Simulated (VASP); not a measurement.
# MoP3 (Pm-3m) in VASP: further runs

Runs on MoP3. Level: PBE. Tasks: single point, relaxation of cell and atoms.

All numbers are computed with VASP 6.6.1; they aren't measurements. Logs are shortened: lines on timing, memory, paths and dates and some standing lists are left out, and cuts for length are marked.

**1. The cell of the first run**

Symmetry: Pm-3m, No. 221, cubic system. Conventional cell: a = 4.378 Å, b = 4.378 Å, c = 4.378 Å, α = 90.00°, β = 90.00°, γ = 90.00°. Mo (site symmetry m-3m) has 6 P at 2.19 Å within 2.9 Å. Within 2.9 Å of P (site symmetry 4/mmm) lie 2 Mo at 2.19 Å.

**2. Single point, PBE**

File INCAR:

```
SYSTEM = MoP3
ALGO = Normal
EDIFF = 1E-6
ENCUT = 500
GGA = PE
GGA_COMPAT = .False.
ISIF = 2
ISMEAR = 0
LASPH = .True.
LCHARG = .True.
LELF = .True.
LREAL = .False.
LVHAR = .True.
LWAVE = .False.
NBANDS = 22
NELM = 120
PREC = Accurate
SIGMA = 0.1
```

File KPOINTS:

```
k-points
0
Gamma
  4 4 4
  0 0 0
```

File POSCAR:

```
MoP3
1.0
    4.3778461070      0.0000000000      0.0000000000
    0.0000000000      4.3778461070      0.0000000000
    0.0000000000      0.0000000000      4.3778461070
Mo P
1 3
Direct
    0.0000000000      0.0000000000      0.0000000000
    0.5000000000      0.0000000000      0.0000000000
    0.0000000000      0.5000000000      0.0000000000
    0.0000000000      0.0000000000      0.5000000000
```

Potentials or basis: VASP PAW PBE potentials, release 64 (Mo_sv, P).

Started as:

```console
> cat potpaw_PBE.64/Mo_sv/POTCAR potpaw_PBE.64/P/POTCAR > POTCAR
> mpirun -np 1 vasp_std > vasp.out
```

OUTCAR:

```text
SYSTEM = MoP3
   EDIFF = 1E-6
   ENCUT = 500
   GGA = PE
   ISIF = 2
   ISMEAR = 0
   LASPH = .True.
   LREAL = .False.
   NELM = 120
   PREC = Accurate

 ion  position               nearest neighbor table
   1  0.000  0.000  0.000-   2 2.19   3 2.19   4 2.19   4 2.19   3 2.19   2 2.19
   2  0.500  0.000  0.000-   1 2.19   1 2.19
   3  0.000  0.500  0.000-   1 2.19   1 2.19
   4  0.000  0.000  0.500-   1 2.19   1 2.19

  LATTYP: Found a simple cubic cell.
 ALAT       =     4.3778461070

  Lattice vectors:

 A1 = (   4.3778461070,   0.0000000000,   0.0000000000)
 A2 = (   0.0000000000,   4.3778461070,   0.0000000000)
 A3 = (   0.0000000000,   0.0000000000,   4.3778461070)

Analysis of symmetry for initial positions (statically):
=====================================================================
 Subroutine PRICEL returns:
 Original cell was already a primitive cell.

 Routine SETGRP: Setting up the symmetry group for a
 simple cubic supercell.

 Subroutine GETGRP returns: Found 48 space group operations
 (whereof 48 operations were pure point group operations)
 out of a pool of 48 trial point group operations.

The static configuration has the point symmetry O_h .

Analysis of symmetry for dynamics (positions and initial velocities):
=====================================================================
 Subroutine PRICEL returns:
 Original cell was already a primitive cell.

 Routine SETGRP: Setting up the symmetry group for a
 simple cubic supercell.

 Subroutine GETGRP returns: Found 48 space group operations
 (whereof 48 operations were pure point group operations)
 out of a pool of 48 trial point group operations.

The dynamic configuration has the point symmetry O_h .

 Subroutine INISYM returns: Found 48 space group operations
 (whereof 48 operations are pure point group operations),
 and found     1 'primitive' translations

----------------------------------------------------------------------------------------

                                     Primitive cell

  volume of cell :      83.9038

  direct lattice vectors                    reciprocal lattice vectors
     4.377846107  0.000000000  0.000000000     0.228422831  0.000000000  0.000000000
     0.000000000  4.377846107  0.000000000     0.000000000  0.228422831  0.000000000
     0.000000000  0.000000000  4.377846107     0.000000000  0.000000000  0.228422831

  length of vectors
     4.377846107  4.377846107  4.377846107     0.228422831  0.228422831  0.228422831

  position of ions in fractional coordinates (direct lattice)
     0.000000000  0.000000000  0.000000000
     0.500000000  0.000000000  0.000000000
     0.000000000  0.500000000  0.000000000
     0.000000000  0.000000000  0.500000000

  ion indices of the primitive-cell ions
   primitive index   ion index
                 1           1
                 2           2
                 3           3
                 4           4

----------------------------------------------------------------------------------------

 KPOINTS: k-points

Automatic generation of k-mesh.
 Grid dimensions read from file:
 generate k-points for:    4    4    4

 Generating k-lattice:

  Cartesian coordinates                     Fractional coordinates (reciprocal lattice)
     0.057105708  0.000000000  0.000000000     0.250000000  0.000000000  0.000000000
     0.000000000  0.057105708  0.000000000     0.000000000  0.250000000  0.000000000
     0.000000000  0.000000000  0.057105708     0.000000000  0.000000000  0.250000000

  Length of vectors
     0.057105708  0.057105708  0.057105708

  Shift w.r.t. Gamma in fractional coordinates (k-lattice)
     0.000000000  0.000000000  0.000000000

 Subroutine IBZKPT returns following result:
 ===========================================

 Found     10 irreducible k-points:

 Following reciprocal coordinates:
            Coordinates               Weight
  0.000000  0.000000  0.000000      1.000000
  0.250000  0.000000  0.000000      6.000000
  0.500000  0.000000  0.000000      3.000000
  0.250000  0.250000  0.000000     12.000000
  0.500000  0.250000  0.000000     12.000000
  0.500000  0.500000  0.000000      3.000000
  0.250000  0.250000  0.250000      8.000000
  0.500000  0.250000  0.250000     12.000000
  0.500000  0.500000  0.250000      6.000000
  0.500000  0.500000  0.500000      1.000000
   k-points           NKPTS =     10   k-points in BZ     NKDIM =     10   number of bands    NBANDS=     22
   number of dos      NEDOS =    301   number of ions     NIONS =      4
   total plane-waves  NPLWV =  32768
   dimension x,y,z NGX =    32 NGY =   32 NGZ =   32
   dimension x,y,z NGXF=    64 NGYF=   64 NGZF=   64
   ions per type =               1   3
   NGX,Y,Z   is equivalent  to a cutoff of  12.15, 12.15, 12.15 a.u.
   NGXF,Y,Z  is equivalent  to a cutoff of  24.30, 24.30, 24.30 a.u.
 SYSTEM =  MoP3
   PREC   = accura    normal or accurate (medium, high low for compatibility)
   ISTART =      0    job   : 0-new  1-cont  2-samecut
   ICHARG =      2    charge: 1-file 2-atom 10-const
   ISPIN  =      1    spin polarized calculation?
   LNONCOLLINEAR =      F non collinear calculations
   LSORBIT =      F    spin-orbit coupling
   LASPH  =      T    aspherical Exc in radial PAW
   ENCUT  =  500.0 eV  36.75 Ry    6.06 a.u.   7.98  7.98  7.98*2*pi/ulx,y,z
   NELM   =    120;   NELMIN=  2; NELMDL= -5     # of ELM steps
   EDIFF  = 0.1E-05   stopping-criterion for ELM
   LREAL  =      F    real-space projection
   EDIFFG = 0.1E-04   stopping-criterion for IOM
   NSW    =      0    number of steps for IOM
   IBRION =     -1    ionic relax: 0-MD 1-quasi-New 2-CG
   NFREE  =      0    steps in history (QN), initial steepest desc. (CG)
   ISIF   =      2    stress and relaxation
   ISYM   =      2    0-nonsym 1-usesym 2-fastsym
   POTIM  = 0.5000    time-step for ionic-motion
   TEBEG  =    0.0;   TEEND  =   0.0 temperature during run
   PSTRESS=    0.0 pullay stress
   NELECT =      29.0000    total number of electrons
   NUPDOWN=      -1.0000    fix difference up-down
   EMIN   =  10.00;   EMAX   =-10.00  energy-range for DOS
   EFERMI =   0.00;   METHOD = LEGACY
   ISMEAR =     0;   SIGMA  =   0.10  broadening in eV -4-tet -1-fermi 0-gaus
   EFERMI_NEDOS =   21; number of points for ismear=-14 and -15
   IALGO  =     38    algorithm
   IMIX   =      4    mixing-type and parameters
     AMIX     =   0.40;   BMIX     =  1.00
     AMIX_MAG =   1.60;   BMIX_MAG =  1.00
  volume/ion in A,a.u.               =      20.98       141.55
  Fermi-wavevector in a.u.,A,eV,Ry     =   1.148895  2.171097 17.959142  1.319960
  Thomas-Fermi vector in A             =   2.285568
   LORBIT       =      0    0 simple, 1 ext, 2 COOP (PROOUT), +10 PAW based schemes
   GGA     = PE    functional components
   LHFCALC =     F    Hartree Fock is set to
   AEXX    =    0.0000 exact exchange contribution
   IVDW    =     0    specifies the selected vdW correction
   LEPSILON=     F    determine dielectric tensor
   LRPA    =     F    only Hartree local field effects (RPA)
 non-spin polarized calculation
 Gauss-broadening in eV      SIGMA  =   0.10
  energy-cutoff  :      500.00
  volume of cell :       83.90
 maximum number of plane-waves:      2176
 NGX is ok and might be reduce to    32

 number of electron      28.9999996 magnetization

 Free energy of the ion-electron system (eV)
  ---------------------------------------------------
  ext. energy  EPLUGINS =         0.00000000
  ---------------------------------------------------
  free energy    TOTEN  =       -23.49334644 eV

  energy without entropy =      -23.47358667  energy(sigma->0) =      -23.48346656

 E-fermi :   6.3639     XC(G=0):  -9.5494

 val. band max:        6.3499505951   @ k =   0.5000   0.2500   0.0000
 cond. band min:       6.4408417843   @ k =   0.5000   0.5000   0.2500
 fundamental gap:      0.0908911892
 Fermi energy:         6.3638803960

 k-point     1 :       0.0000    0.0000    0.0000
  band No.  band energies     occupation
      1     -55.2185      2.00000
      2     -29.6024      2.00000
      3     -29.6024      2.00000
      4     -29.6024      2.00000
      5      -6.9859      2.00000
      6      -4.5379      2.00000
[... 14 lines left out ...]
     21       7.6924      0.00000
     22       9.3287      0.00000

 k-point     2 :       0.2500    0.0000    0.0000
  band No.  band energies     occupation
      1     -55.2181      2.00000
      2     -29.6153      2.00000
      3     -29.6021      2.00000
      4     -29.6021      2.00000
      5      -6.6338      2.00000
      6      -4.4913      2.00000
[... 14 lines left out ...]
     21       9.4576      0.00000
     22      10.9026      0.00000

 k-point     3 :       0.5000    0.0000    0.0000
  band No.  band energies     occupation
      1     -55.2177      2.00000
      2     -29.6281      2.00000
      3     -29.6018      2.00000
      4     -29.6018      2.00000
      5      -6.2250      2.00000
      6      -4.4434      2.00000
[... 14 lines left out ...]
     21       9.7678      0.00000
     22      13.2903      0.00000

 k-point     4 :       0.2500    0.2500    0.0000
  band No.  band energies     occupation
      1     -55.2177      2.00000
      2     -29.6150      2.00000
      3     -29.6149      2.00000
      4     -29.6018      2.00000
      5      -6.2518      2.00000
      6      -4.3859      2.00000
[... 14 lines left out ...]
     21      11.4194      0.00000
     22      11.5800      0.00000

 k-point     5 :       0.5000    0.2500    0.0000
  band No.  band energies     occupation
      1     -55.2172      2.00000
      2     -29.6278      2.00000
      3     -29.6147      2.00000
      4     -29.6015      2.00000
      5      -5.8086      2.00000
      6      -4.2893      2.00000
[... 14 lines left out ...]
     21      11.7968      0.00000
     22      12.7219      0.00000

 k-point     6 :       0.5000    0.5000    0.0000
  band No.  band energies     occupation
      1     -55.2168      2.00000
      2     -29.6275      2.00000
      3     -29.6275      2.00000
      4     -29.6012      2.00000
      5      -5.3513      2.00000
      6      -3.9949      2.00000
[... 14 lines left out ...]
     21      11.8584      0.00000
     22      12.5210      0.00000

 k-point     7 :       0.2500    0.2500    0.2500
  band No.  band energies     occupation
      1     -55.2173      2.00000
      2     -29.6147      2.00000
      3     -29.6146      2.00000
      4     -29.6146      2.00000
      5      -5.8197      2.00000
      6      -4.2358      2.00000
[... 14 lines left out ...]
     21      11.9276      0.00000
     22      11.9276      0.00000

 k-point     8 :       0.5000    0.2500    0.2500
  band No.  band energies     occupation
      1     -55.2168      2.00000
      2     -29.6275      2.00000
      3     -29.6144      2.00000
      4     -29.6143      2.00000
      5      -5.3052      2.00000
      6      -4.1534      2.00000
[... 14 lines left out ...]
     21      12.0322      0.00000
     22      12.5883      0.00000

 k-point     9 :       0.5000    0.5000    0.2500
  band No.  band energies     occupation
      1     -55.2164      2.00000
      2     -29.6271      2.00000
      3     -29.6271      2.00000
      4     -29.6140      2.00000
      5      -4.7164      2.00000
      6      -3.8726      2.00000
[... 14 lines left out ...]
     21      12.3615      0.00000
     22      13.9859      0.00000

 k-point    10 :       0.5000    0.5000    0.5000
  band No.  band energies     occupation
      1     -55.2160      2.00000
      2     -29.6268      2.00000
      3     -29.6268      2.00000
      4     -29.6268      2.00000
      5      -3.7297      2.00000
      6      -3.7297      2.00000
[... 14 lines left out ...]
     21      13.7065      0.00000
     22      13.7065      0.00000

------------------------ aborting loop because EDIFF is reached ----------------------------------------

  FORCE on cell =-STRESS in cart. coord.  units (eV):
  Direction    XX          YY          ZZ          XY          YZ          ZX
  --------------------------------------------------------------------------------------
  -------------------------------------------------------------------------------------
  Total       13.9535445     13.9535445     13.9535445     -0.0000000     -0.0000000      0.0000000
  in kB      266.4487284    266.4487284    266.4487284     -0.0000000     -0.0000000      0.0000000
  external PRESSURE =     266.4487284 kB  Pullay stress =       0.0000000 kB

 VOLUME and BASIS-vectors are now :
 -----------------------------------------------------------------------------
  energy-cutoff  :      500.00
  volume of cell :       83.90
      direct lattice vectors                 reciprocal lattice vectors
     4.377846107  0.000000000  0.000000000     0.228422831  0.000000000  0.000000000
     0.000000000  4.377846107  0.000000000     0.000000000  0.228422831  0.000000000
     0.000000000  0.000000000  4.377846107     0.000000000  0.000000000  0.228422831

 POSITION                                       TOTAL-FORCE (eV/Angst)
 -----------------------------------------------------------------------------------
      0.00000      0.00000      0.00000         0.000000      0.000000      0.000000
      2.18892      0.00000      0.00000         0.000000      0.000000      0.000000
      0.00000      2.18892      0.00000         0.000000      0.000000      0.000000
      0.00000      0.00000      2.18892         0.000000      0.000000      0.000000
 -----------------------------------------------------------------------------------
    total drift:                               -0.000000     -0.000000     -0.000000

  FREE ENERGIE OF THE ION-ELECTRON SYSTEM (eV)
  ---------------------------------------------------
  free  energy   TOTEN  =       -23.4933464447 eV

  energy  without entropy=      -23.4735866720  energy(sigma->0) =      -23.48346656
```

It took 35 s on 1 thread of Intel Xeon 8481C, shared host; peak memory 0.17 GiB.

What came out:

| Property | Result |
| --- | --- |
| Free energy | -23.4933 eV |
| Pressure | 26.6 GPa |
| Band gap on the k mesh | zero (an odd number of electrons rules out a gap without spin polarisation) |

Levels at points of the mesh, in eV from the Fermi level:
| k point | band 13 | band 14 | band 15 | band 16 | band 17 | band 18 |
| --- | --- | --- | --- | --- | --- | --- |
| (0.00, 0.00, 0.00) | -2.80 | -0.58 | -0.58 | -0.58 | 1.22 | 1.22 |
| (0.50, 0.00, 0.00) | -2.74 | -2.17 | -1.71 | 0.78 | 0.78 | 1.51 |
| (0.50, 0.50, 0.00) | -1.81 | -1.79 | -1.79 | 1.70 | 2.09 | 2.58 |
| (0.50, 0.50, 0.50) | -5.94 | 1.93 | 1.93 | 1.93 | 2.15 | 2.15 |

Caveat: the cell stands under pressure; an odd number of electrons without spin polarisation forces a metal; a magnetic or distorted state may lie lower.

[end of part 1 of 2]

The gap in the log of VASP goes by the Fermi energy; the results here count the filled bands.